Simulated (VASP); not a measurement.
# SnO2 (R-3m) in VASP: a series of runs

Runs on SnO2. Level: r2SCAN. Tasks: single point.

Program: VASP 6.6.1. These are calculated values, not measurements. Logs are shortened: lines on timing, memory, paths and dates and some standing lists are left out, and cuts for length are marked.

### Step 1. The cell of the first run

It takes space group R-3m (No. 166, trigonal). Conventional cell: a = 3.261 Å, b = 3.261 Å, c = 14.521 Å, α = 90.00°, β = 90.00°, γ = 120.00°. Sn (site symmetry -3m) has 6 O at 2.14 Å within 2.8 Å. O (site symmetry 3m) has 3 Sn at 2.14 Å and 3 O at 2.78 Å within 2.8 Å.

### Step 2. Single point, r2SCAN

POSCAR

```
SnO2
1.0
    1.6304580917      0.9413454131      4.8402686981
   -1.6304580917      0.9413454131      4.8402686981
    0.0000000000     -1.8826908261      4.8402686981
Sn O
1 2
Direct
    0.5000000000      0.5000000000      0.5000000000
    0.2371700000      0.2371700000      0.2371700000
    0.7628300000      0.7628300000      0.7628300000
```

INCAR.step1

```
PREC = Accurate
ENCUT = 520
ISMEAR = 0
SIGMA = 0.01
LREAL = F
LASPH = T
NELM = 80
NBANDS = 20
GGA = PE
ALGO = Normal
EDIFF = 1E-4
LWAVE = T
LCHARG = F
```

INCAR.step2

```
PREC = Accurate
ENCUT = 520
EDIFF = 1E-6
ISMEAR = 0
SIGMA = 0.01
LREAL = F
LASPH = T
NELM = 80
ALGO = Normal
ISIF = 2
LWAVE = F
LCHARG = F
METAGGA = R2SCAN
LMIXTAU = T
NBANDS = 20
ISTART = 1
```

KPOINTS

```
Automatic mesh
0
Gamma
  8 8 8
```

Potentials or basis: VASP PAW PBE potentials, release 64 (Sn_d, O).

The run is started by

```console
$ cat potpaw_PBE.64/Sn_d/POTCAR potpaw_PBE.64/O/POTCAR > POTCAR
$ cp INCAR.step1 INCAR
$ mpirun -np 1 vasp_std > vasp.out
$ cp INCAR.step2 INCAR
$ mpirun -np 1 vasp_std > vasp.out
```

OUTCAR:

```text
PREC = Accurate
   ENCUT = 520
   EDIFF = 1E-6
   ISMEAR = 0
   LREAL = F
   LASPH = T
   NELM = 80
   ISIF = 2
   METAGGA = R2SCAN
   ISTART = 1

 ion  position               nearest neighbor table
   1  0.500  0.500  0.500-   2 2.14   3 2.14   2 2.14   2 2.14   3 2.14   3 2.14
   2  0.237  0.237  0.237-   1 2.14   1 2.14   1 2.14
   3  0.763  0.763  0.763-   1 2.14   1 2.14   1 2.14

  LATTYP: Found a trigonal (rhomboedric) cell.
 ALAT       =     5.1935273028
 COS(alpha) =     0.8028828377

  Lattice vectors:

 A1 = (   1.6304580917,   0.9413454131,   4.8402686981)
 A2 = (  -1.6304580917,   0.9413454131,   4.8402686981)
 A3 = (   0.0000000000,  -1.8826908261,   4.8402686981)

Analysis of symmetry for initial positions (statically):
=====================================================================
 Subroutine PRICEL returns:
 Original cell was already a primitive cell.

 Routine SETGRP: Setting up the symmetry group for a
 trigonal (rhombohedral) supercell.

 Subroutine GETGRP returns: Found 12 space group operations
 (whereof 12 operations were pure point group operations)
 out of a pool of 12 trial point group operations.

The static configuration has the point symmetry D_3d.

Analysis of symmetry for dynamics (positions and initial velocities):
=====================================================================
 Subroutine PRICEL returns:
 Original cell was already a primitive cell.

 Routine SETGRP: Setting up the symmetry group for a
 trigonal (rhombohedral) supercell.

 Subroutine GETGRP returns: Found 12 space group operations
 (whereof 12 operations were pure point group operations)
 out of a pool of 12 trial point group operations.

The dynamic configuration has the point symmetry D_3d.

 Subroutine INISYM returns: Found 12 space group operations
 (whereof 12 operations are pure point group operations),
 and found     1 'primitive' translations

----------------------------------------------------------------------------------------

                                     Primitive cell

  volume of cell :      44.5738

  direct lattice vectors                    reciprocal lattice vectors
     1.630458092  0.941345413  4.840268698     0.306662283  0.177051552  0.068866700
    -1.630458092  0.941345413  4.840268698    -0.306662283  0.177051552  0.068866700
     0.000000000 -1.882690826  4.840268698     0.000000000 -0.354103105  0.068866700

  length of vectors
     5.193527303  5.193527303  5.193527300     0.360737619  0.360737619  0.360737621

  position of ions in fractional coordinates (direct lattice)
     0.500000000  0.500000000  0.500000000
     0.237170000  0.237170000  0.237170000
     0.762830000  0.762830000  0.762830000

  ion indices of the primitive-cell ions
   primitive index   ion index
                 1           1
                 2           2
                 3           3

----------------------------------------------------------------------------------------

 KPOINTS: Automatic mesh

Automatic generation of k-mesh.
 Grid dimensions read from file:
 generate k-points for:    8    8    8

 Generating k-lattice:

  Cartesian coordinates                     Fractional coordinates (reciprocal lattice)
     0.038332785  0.022131444  0.008608338     0.125000000  0.000000000  0.000000000
    -0.038332785  0.022131444  0.008608338     0.000000000  0.125000000  0.000000000
     0.000000000 -0.044262888  0.008608338     0.000000000  0.000000000  0.125000000

  Length of vectors
     0.045092202  0.045092202  0.045092203

  Shift w.r.t. Gamma in fractional coordinates (k-lattice)
     0.000000000  0.000000000  0.000000000

 Subroutine IBZKPT returns following result:
 ===========================================

 Found     65 irreducible k-points:

 Following reciprocal coordinates:
            Coordinates               Weight
  0.000000  0.000000  0.000000      1.000000
  0.125000  0.000000  0.000000      6.000000
  0.250000  0.000000  0.000000      6.000000
  0.375000  0.000000  0.000000      6.000000
  0.500000  0.000000  0.000000      3.000000
  0.125000  0.125000  0.000000      6.000000
[... 16 lines left out ...]
  0.250000  0.125000  0.125000      6.000000
  0.375000  0.125000  0.125000      6.000000
 [... further k-points ...]
   k-points           NKPTS =     65   k-points in BZ     NKDIM =     65   number of bands    NBANDS=     20
   number of dos      NEDOS =    301   number of ions     NIONS =      3
   total plane-waves  NPLWV =  64000
   dimension x,y,z NGX =    40 NGY =   40 NGZ =   40
   dimension x,y,z NGXF=    80 NGYF=   80 NGZF=   80
   ions per type =               1   2
   NGX,Y,Z   is equivalent  to a cutoff of  12.80, 12.80, 12.80 a.u.
   NGXF,Y,Z  is equivalent  to a cutoff of  25.61, 25.61, 25.61 a.u.
 SYSTEM =  unknown system
   PREC   = accura    normal or accurate (medium, high low for compatibility)
   ISTART =      1    job   : 0-new  1-cont  2-samecut
   ICHARG =      0    charge: 1-file 2-atom 10-const
   ISPIN  =      1    spin polarized calculation?
   LNONCOLLINEAR =      F non collinear calculations
   LSORBIT =      F    spin-orbit coupling
   LASPH  =      T    aspherical Exc in radial PAW
   ENCUT  =  520.0 eV  38.22 Ry    6.18 a.u.   9.66  9.66  9.66*2*pi/ulx,y,z
   NELM   =     80;   NELMIN=  2; NELMDL=  0     # of ELM steps
   EDIFF  = 0.1E-05   stopping-criterion for ELM
   LREAL  =      F    real-space projection
   EDIFFG = 0.1E-04   stopping-criterion for IOM
   NSW    =      0    number of steps for IOM
   IBRION =     -1    ionic relax: 0-MD 1-quasi-New 2-CG
   NFREE  =      0    steps in history (QN), initial steepest desc. (CG)
   ISIF   =      2    stress and relaxation
   ISYM   =      2    0-nonsym 1-usesym 2-fastsym
   POTIM  = 0.5000    time-step for ionic-motion
   TEBEG  =    0.0;   TEEND  =   0.0 temperature during run
   PSTRESS=    0.0 pullay stress
   NELECT =      26.0000    total number of electrons
   NUPDOWN=      -1.0000    fix difference up-down
   EMIN   =  10.00;   EMAX   =-10.00  energy-range for DOS
   EFERMI =   0.00;   METHOD = LEGACY
   ISMEAR =     0;   SIGMA  =   0.01  broadening in eV -4-tet -1-fermi 0-gaus
   EFERMI_NEDOS =   21; number of points for ismear=-14 and -15
   IALGO  =     38    algorithm
   IMIX   =      4    mixing-type and parameters
     AMIX     =   0.40;   BMIX     =  1.00
     AMIX_MAG =   1.60;   BMIX_MAG =  1.00
  volume/ion in A,a.u.               =      14.86       100.27
  Fermi-wavevector in a.u.,A,eV,Ry     =   1.367853  2.584868 25.456805  1.871022
  Thomas-Fermi vector in A             =   2.493869
   LORBIT       =      0    0 simple, 1 ext, 2 COOP (PROOUT), +10 PAW based schemes
   METAGGA = R2SCAN    functional components
   LHFCALC =     F    Hartree Fock is set to
   AEXX    =    0.0000 exact exchange contribution
   IVDW    =     0    specifies the selected vdW correction
   LEPSILON=     F    determine dielectric tensor
   LRPA    =     F    only Hartree local field effects (RPA)
 non-spin polarized calculation
 Gauss-broadening in eV      SIGMA  =   0.01
  energy-cutoff  :      520.00
  volume of cell :       44.57
 maximum number of plane-waves:      1216
   NGX = 19   NGY = 19   NGZ = 19

 number of electron      25.9999998 magnetization

 Free energy of the ion-electron system (eV)
  ---------------------------------------------------
  ext. energy  EPLUGINS =         0.00000000
  ---------------------------------------------------
  free energy    TOTEN  =       -41.57117089 eV

  energy without entropy =      -41.57117089  energy(sigma->0) =      -41.57117089

 E-fermi :   2.6891     XC(G=0): -10.5626

 val. band max:        2.6438773580   @ k =  -0.1250   0.2500   0.1250
 cond. band min:       4.9047057075   @ k =   0.0000   0.0000   0.0000
 fundamental gap:      2.2608283495
 Fermi energy:         2.6890561855

 k-point     1 :       0.0000    0.0000    0.0000
  band No.  band energies     occupation
      1     -17.9229      2.00000
      2     -17.7278      2.00000
      3     -17.7278      2.00000
      4     -17.5404      2.00000
      5     -17.5404      2.00000
      6     -16.0260      2.00000
[... 12 lines left out ...]
     19      20.4811      0.00000
     20      20.4811      0.00000

 k-point     2 :       0.1250    0.0000    0.0000
  band No.  band energies     occupation
      1     -17.9014      2.00000
      2     -17.8286      2.00000
      3     -17.7020      2.00000
      4     -17.5621      2.00000
      5     -17.5381      2.00000
      6     -15.9272      2.00000
[... 12 lines left out ...]
     19      18.2074      0.00000
     20      20.5881      0.00000

 k-point     3 :       0.2500    0.0000    0.0000
  band No.  band energies     occupation
      1     -18.1924      2.00000
      2     -17.7186      2.00000
      3     -17.6591      2.00000
      4     -17.5848      2.00000
      5     -17.5120      2.00000
      6     -15.6195      2.00000
[... 12 lines left out ...]
     19      16.6391      0.00000
     20      20.2948      0.00000

 k-point     4 :       0.3750    0.0000    0.0000
  band No.  band energies     occupation
      1     -18.4567      2.00000
      2     -17.6658      2.00000
      3     -17.6475      2.00000
      4     -17.5464      2.00000
      5     -17.4526      2.00000
      6     -15.2007      2.00000
[... 12 lines left out ...]
     19      16.0307      0.00000
     20      18.0407      0.00000

 k-point     5 :       0.5000    0.0000    0.0000
  band No.  band energies     occupation
      1     -18.5559      2.00000
      2     -17.6687      2.00000
      3     -17.6484      2.00000
      4     -17.5109      2.00000
      5     -17.4217      2.00000
      6     -14.9824      2.00000
[... 12 lines left out ...]
     19      16.4198      0.00000
     20      16.7584      0.00000

 k-point     6 :       0.1250    0.1250    0.0000
  band No.  band energies     occupation
      1     -17.9010      2.00000
      2     -17.8288      2.00000
      3     -17.7020      2.00000
      4     -17.5622      2.00000
      5     -17.5381      2.00000
      6     -15.9245      2.00000
[... 12 lines left out ...]
     19      18.1023      0.00000
     20      20.6536      0.00000

 k-point     7 :       0.2500    0.1250    0.0000
  band No.  band energies     occupation
      1     -18.0624      2.00000
      2     -17.8293      2.00000
      3     -17.6452      2.00000
      4     -17.5821      2.00000
      5     -17.5232      2.00000
      6     -15.6983      2.00000
[... 12 lines left out ...]
     19      17.0388      0.00000
     20      19.9132      0.00000
[... 277 lines left out ...]
 k-point    20 :      -0.3750    0.3750    0.0000
  band No.  band energies     occupation
      1     -18.3315      2.00000
      2     -18.0343      2.00000
      3     -17.5939      2.00000
      4     -17.5299      2.00000
      5     -17.5178      2.00000
      6     -14.2549      2.00000
[... 12 lines left out ...]
     19      17.0340      0.00000
     20      19.6383      0.00000

 k-point    21 :       0.5000    0.5000    0.0000
  band No.  band energies     occupation
      1     -18.5537      2.00000
      2     -17.6682      2.00000
      3     -17.6479      2.00000
      4     -17.5105      2.00000
      5     -17.4217      2.00000
      6     -15.0099      2.00000
[... 12 lines left out ...]
     19      16.0009      0.00000
     20      20.0457      0.00000

 k-point    22 :       0.1250    0.1250    0.1250
  band No.  band energies     occupation
      1     -17.9229      2.00000
      2     -17.7277      2.00000
      3     -17.7277      2.00000
      4     -17.5404      2.00000
      5     -17.5404      2.00000
      6     -16.0131      2.00000
[... 12 lines left out ...]
     19      20.4518      0.00000
     20      20.5121      0.00000

 k-point    23 :       0.2500    0.1250    0.1250
  band No.  band energies     occupation
      1     -17.9020      2.00000
      2     -17.8289      2.00000
      3     -17.7019      2.00000
      4     -17.5622      2.00000
      5     -17.5381      2.00000
      6     -15.9058      2.00000
[... 12 lines left out ...]
     19      18.1817      0.00000
     20      20.6223      0.00000

 k-point    24 :       0.3750    0.1250    0.1250
  band No.  band energies     occupation
      1     -18.1942      2.00000
      2     -17.7194      2.00000
      3     -17.6590      2.00000
      4     -17.5848      2.00000
      5     -17.5120      2.00000
      6     -15.5924      2.00000
[... 12 lines left out ...]
     19      16.5733      0.00000
     20      19.5684      0.00000

 [... further k-points ...]

------------------------ aborting loop because EDIFF is reached ----------------------------------------

  FORCE on cell =-STRESS in cart. coord.  units (eV):
  Direction    XX          YY          ZZ          XY          YZ          ZX
  --------------------------------------------------------------------------------------
  -------------------------------------------------------------------------------------
  Total       -2.9043437     -2.9043436     -2.1171031      0.0000000     -0.0000000      0.0000000
  in kB     -104.3948836   -104.3948824    -76.0979943      0.0000000     -0.0000000      0.0000000
  external PRESSURE =     -94.9625868 kB  Pullay stress =       0.0000000 kB

 VOLUME and BASIS-vectors are now :
 -----------------------------------------------------------------------------
  energy-cutoff  :      520.00
  volume of cell :       44.57
      direct lattice vectors                 reciprocal lattice vectors
     1.630458092  0.941345413  4.840268698     0.306662283  0.177051552  0.068866700
    -1.630458092  0.941345413  4.840268698    -0.306662283  0.177051552  0.068866700
     0.000000000 -1.882690826  4.840268698     0.000000000 -0.354103105  0.068866700

 POSITION                                       TOTAL-FORCE (eV/Angst)
 -----------------------------------------------------------------------------------
      0.00000      0.00000      7.26040        -0.000000      0.000000      0.000000
      0.00000      0.00000      3.44390         0.000000     -0.000000     -0.802125
      0.00000      0.00000     11.07691         0.000000      0.000000      0.802125
 -----------------------------------------------------------------------------------
    total drift:                                0.000000      0.000000      0.000000

  FREE ENERGIE OF THE ION-ELECTRON SYSTEM (eV)
  ---------------------------------------------------
  free  energy   TOTEN  =       -41.5711708936 eV

  energy  without entropy=      -41.5711708936  energy(sigma->0) =      -41.57117089
```

Wall time 6.9 min (1 thread of Intel Xeon Platinum 8559C (Emerald Rapids), shared host); peak memory 0.28 GiB.

Results:

```
Free energy            : -41.5712 eV
Pressure               : -9.5 GPa
Largest force          : 0.802 eV/Å
Band gap on the k mesh : 2.26 eV (least direct gap 2.35 eV)
```

Forces in eV/Å, atoms in the order of the input:
```
Sn   0.000  0.000  0.000
O    0.000  0.000 -0.802
O    0.000  0.000  0.802
```

Stress tensor (GPa, compression positive):
```
-10.44   0.00   0.00
  0.00 -10.44   0.00
  0.00   0.00  -7.61
```

Caveat: the cell stands under tension; the PAW data sets were made with another functional, which shifts forces and pressure a little; spin-orbit coupling is left out, which moves the levels of the heavy elements. A k mesh can miss the band edges.

### Step 3. Single point, r2SCAN

This run uses another cell than the first one, of 15.22 Å³/atom.

POSCAR

```
SnO2
1.0
    1.6436075151      0.9489372362      4.8793048089
   -1.6436075151      0.9489372362      4.8793048089
    0.0000000000     -1.8978744724      4.8793048089
Sn O
1 2
Direct
    0.5000000000      0.5000000000      0.5000000000
    0.2371700000      0.2371700000      0.2371700000
    0.7628300000      0.7628300000      0.7628300000
```

INCAR.step1

```
PREC = Accurate ; ENCUT = 520
ISMEAR = 0 ; SIGMA = 0.01
LREAL = F ; LASPH = T
NELM = 60 ; NBANDS = 20
GGA = PE ; ALGO = Normal
EDIFF = 1E-4 ; LWAVE = T
LCHARG = F
```

INCAR.step2

```
PREC = Accurate ; ENCUT = 520
EDIFF = 1E-6 ; ISMEAR = 0
SIGMA = 0.01 ; LREAL = F
LASPH = T ; NELM = 60
ALGO = Normal ; ISIF = 2
LWAVE = F ; LCHARG = T
METAGGA = R2SCAN ; LMIXTAU = T
LELF = T ; LVHAR = T
NBANDS = 20 ; ISTART = 1
```

KPOINTS is that of step 2.

Potentials or basis: VASP PAW PBE potentials, release 64 (Sn_d, O).

The run is started by

```console
$ cat potpaw_PBE.64/Sn_d/POTCAR potpaw_PBE.64/O/POTCAR > POTCAR
$ cp INCAR.step1 INCAR
$ mpirun -np 1 vasp_std > vasp.out
$ cp INCAR.step2 INCAR
$ mpirun -np 1 vasp_std > vasp.out
```

Wall time 6.7 min (1 thread of Intel Xeon Platinum 8559C (Emerald Rapids), shared host); peak memory 0.28 GiB.

Results (log left out):

| Property | Result |
| --- | --- |
| Free energy | -41.4986 eV |
| Pressure | -12.3 GPa |
| Largest force | 1.024 eV/Å |
| Band gap on the k mesh | 2.10 eV (least direct gap 2.17 eV) |

Forces on the atoms (eV/Å):
```
Sn   0.000  0.000  0.000
O    0.000  0.000 -1.024
O    0.000  0.000  1.024
```

Stress tensor (GPa, compression positive):
```
-13.81   0.00   0.00
  0.00 -13.81   0.00
  0.00   0.00  -9.19
```

Levels at points of the mesh, in eV from the valence-band top:
```
           k point  band 9  band 10  band 11  band 12  band 13  band 14  band 15  band 16  band 17  band 18
(0.00, 0.00, 0.00)   -1.21    -1.21    -0.89    -0.89    -0.08     2.10     6.16    11.47    11.47    11.98
(0.50, 0.00, 0.00)   -3.95    -2.81    -1.40    -0.58    -0.53     5.48     8.14    10.50    12.82    13.11
(0.50, 0.50, 0.00)   -4.16    -2.89    -1.09    -0.45    -0.03     5.23     7.36    11.15    11.70    13.05
(0.50, 0.50, 0.50)   -1.27    -1.27    -1.12    -0.85    -0.85     3.29     6.00    11.64    11.64    12.67
```

Caveat: the cell stands under tension; the PAW data sets were made with another functional, which shifts forces and pressure a little; spin-orbit coupling is left out, which moves the levels of the heavy elements.
